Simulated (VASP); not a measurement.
Write the native input for VASP 6.6.1 that does the following.

```yaml
Task: single point
Functional: PBE
Potentials_or_basis: VASP PAW PBE potentials, release 64 (Sc_sv, Ge_d, Se)
Cutoff: 520 eV
k_mesh: 12 × 12 × 8
Occupations: gaussian, width 0.1 eV
Spin: no spin polarisation
Dipole_correction: no
Further_INCAR_settings: ALGO = Normal; EDIFF = 1e-07; NBANDS = 29
```

The structure of Sc2GeSe lies in POSCAR:

```
Sc2GeSe
1.0
    3.8941173005      0.0000000000      0.0000000000
    0.0000000000      3.8941173005      0.0000000000
    0.0000000000      0.0000000000      5.4818296557
Sc Ge Se
2 1 1
Direct
    0.5000000000      0.5000000000      0.0000000000
    0.0000000000      0.0000000000      0.5000000000
    0.5000000000      0.5000000000      0.5000000000
    0.0000000000      0.0000000000      0.0000000000
```

The input as run:

INCAR

```
  PREC = Accurate
  ENCUT = 520
  EDIFF = 1E-7
  ISMEAR = 0
  SIGMA = 0.1
  LREAL = False
  LASPH = True
  NELM = 60
  ALGO = Normal
  ISIF = 2
  LWAVE = False
  LCHARG = True
  GGA = PE
  LELF = True
  LVHAR = True
  NBANDS = 29
```

KPOINTS

```
regular mesh
0
Gamma
  12 12 8
```

Potentials or basis: VASP PAW PBE potentials, release 64 (Sc_sv, Ge_d, Se).

Command:

```bash
$ cat potpaw_PBE.64/Sc_sv/POTCAR potpaw_PBE.64/Ge_d/POTCAR potpaw_PBE.64/Se/POTCAR > POTCAR
$ mpirun -np 1 vasp_std > vasp.out
```

It gave:

```yaml
Pressure: 0.2 GPa
Band_gap_on_the_k_mesh: zero (bands 21 and 22 overlap by 1.47 eV)
```

It took 3 min on 1 thread of Intel(R) Xeon(R) 6975P-C (Granite Rapids), on a shared host, peak memory 0.44 GiB.
